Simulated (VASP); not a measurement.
Here is a VASP 6.6.1 calculation.

Contents of INCAR:

```
SYSTEM = GaN
ALGO     = Normal         ! electronic algorithm
DIPOL    = 0.5 0.5 0.500
EDIFF    = 1E-7           ! SCF threshold, eV
EDIFFG   = -0.03          ! ionic threshold
ENCUT    = 520            ! plane-wave cutoff, eV
GGA      = PE             ! functional
GGA_COMPAT= .False.      
IBRION   = 2              ! ionic algorithm
IDIPOL   = 3            
ISIF     = 2              ! what is computed and relaxed
ISMEAR   = 0              ! smearing method
LASPH    = .True.         ! aspherical terms in the spheres
LCHARG   = .False.        ! write CHGCAR
LDIPOL   = .True.       
LREAL    = .False.        ! projectors in reciprocal space
LWAVE    = .False.        ! write WAVECAR
NELM     = 120            ! most SCF steps
NELMDL   = -8           
NELMIN   = 4            
NSW      = 70             ! ionic steps
PREC     = Accurate       ! precision mode
SIGMA    = 0.05           ! smearing width, eV
```

KPOINTS

```
k-points
0
Gamma
  8 8 1
  0 0 0
```

Contents of POSCAR:

```
GaN
1.0
    3.2162589369      0.0000000000      0.0000000000
    0.0000000000      3.2162589369      0.0000000000
    0.0000000000      0.0000000000     19.6855962609
N Ga
3 3
Selective dynamics
Direct
    0.0000000000      0.5000000000      0.3555899403  F F F
    0.5000000000      0.0000000000      0.4711179881  F F F
    0.0000000000      0.5000000000      0.5866460358  T T T
    0.5000000000      0.5000000000      0.4133539642  F F F
    0.0000000000      0.0000000000      0.5288820119  T T T
    0.5000000000      0.5000000000      0.6444100597  T T T
```

Potentials or basis: VASP PAW PBE potentials, release 64 (N, Ga_d).

Command:

```bash
$ cat potpaw_PBE.64/N/POTCAR potpaw_PBE.64/Ga_d/POTCAR > POTCAR
$ mpirun -np 1 vasp_std > vasp.out
```

Q: Estimate the band gap on the k mesh.

A: Zero (filled and empty bands touch).

Q: Predict the energy gained by relaxing.

A: 5.2 meV/atom.

The path:
| step | energy change (eV) | largest force on free atoms (eV/Å) | pressure (GPa) |
| --- | --- | --- | --- |
| 1 | 0.0000 | 0.9645 | -0.41 |
| 2 | -0.0311 | 0.0814 | -0.58 |
| 3 | -0.0313 | 0.0447 | -0.59 |
| 4 | -0.0313 | 0.0549 | -0.59 |
| 5 | -0.0314 | 0.0301 | -0.60 |
| 6 | -0.0314 | 0.0236 | -0.62 |

Timing: the PBE relaxation behind this (6 atoms in its input) took 9.6 min of wall time on one MPI rank of Intel Xeon Platinum 8559C (Emerald Rapids). The host was shared, so the time is rough.
